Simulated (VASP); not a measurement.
**Hf8O17 (a cell with a defect): single point with PBE**

Hf8O17 (a cell with a defect):

```
Hf O
1.0
     0.00000    5.06970    5.10173
     5.29432    0.00000    5.10173
     5.29432    5.06970    0.00000
Hf O
8 17
Direct
  0.25903 0.99812 0.03469
  0.74869 0.50655 0.50417
  0.30300 0.48562 0.98161
  0.78485 0.98717 0.48665
  0.24323 0.03380 0.51151
  0.72522 0.56810 0.96805
  0.25113 0.48872 0.48193
  0.77317 0.00300 0.97609
  0.03997 0.34723 0.03173
  0.51316 0.77932 0.59730
  0.40985 0.43105 0.67873
  0.92125 0.94077 0.18439
  0.10020 0.41132 0.33616
  0.60003 0.91261 0.83508
  0.36968 0.64339 0.11791
  0.85672 0.14880 0.62338
  0.16051 0.86510 0.39762
  0.65812 0.36342 0.90497
  0.40315 0.11980 0.12733
  0.90556 0.61865 0.62921
  0.15866 0.15826 0.75388
  0.68860 0.69944 0.20390
  0.07575 0.77572 0.85125
  0.49784 0.20984 0.40568
  0.84692 0.30833 0.23759
```

```json
{
  "Program": "VASP 6.6.1",
  "Task": "single point",
  "Functional": "PBE",
  "Potentials or basis": "VASP PAW PBE potentials, release 64 (Hf_pv, O)",
  "Cutoff": "520 eV",
  "k mesh": "1 × 1 × 1",
  "Occupations": "fermi-dirac, width 0.01 eV",
  "Spin": "no spin polarisation"
}
```

```
Pressure      : -1.1 GPa
Largest force : 0.258 eV/Å
```

Forces in eV/Å, atoms in the order of the input:
```
Hf   0.017  0.020 -0.026
Hf  -0.007  0.002  0.011
Hf  -0.049  0.026  0.007
Hf  -0.033 -0.018  0.049
Hf   0.046  0.033  0.007
Hf   0.011  0.005 -0.016
Hf  -0.069 -0.027 -0.042
Hf  -0.046  0.001 -0.003
O   -0.147 -0.022  0.185
O   -0.050 -0.073 -0.017
O    0.030 -0.055  0.012
O    0.058 -0.045  0.004
O    0.032  0.035 -0.004
O   -0.039  0.038 -0.037
O   -0.004  0.025  0.025
O    0.046  0.024  0.003
O    0.001 -0.061  0.018
O    0.038 -0.043 -0.019
O   -0.015 -0.049  0.005
O    0.021  0.023  0.022
O   -0.066  0.061  0.006
O   -0.018  0.045  0.042
O    0.046  0.058 -0.002
O    0.068  0.051 -0.016
O    0.129 -0.055 -0.216
```

Stress tensor (GPa, compression positive):
```
-2.27 -2.02 -0.32
-2.02 -1.74 -1.37
-0.32 -1.37  0.67
```

Levels at points of the mesh, in eV from the Fermi level:
```csv
k point,band 88,band 89,band 90,band 91,band 92,band 93,band 94,band 95
"(0.00, 0.00, 0.00)",-0.84,-0.73,-0.61,-0.35,3.09,4.04,4.42,4.51
```

Run time: 110 s on 1 thread of Intel Xeon 8481C, on a shared host, peak memory 0.39 GiB.

Caveat: the k points lie up to 1.06 Å⁻¹ apart, too coarse for converged energies, forces and pressures; spin-orbit coupling is left out, which moves the levels of the heavy elements.
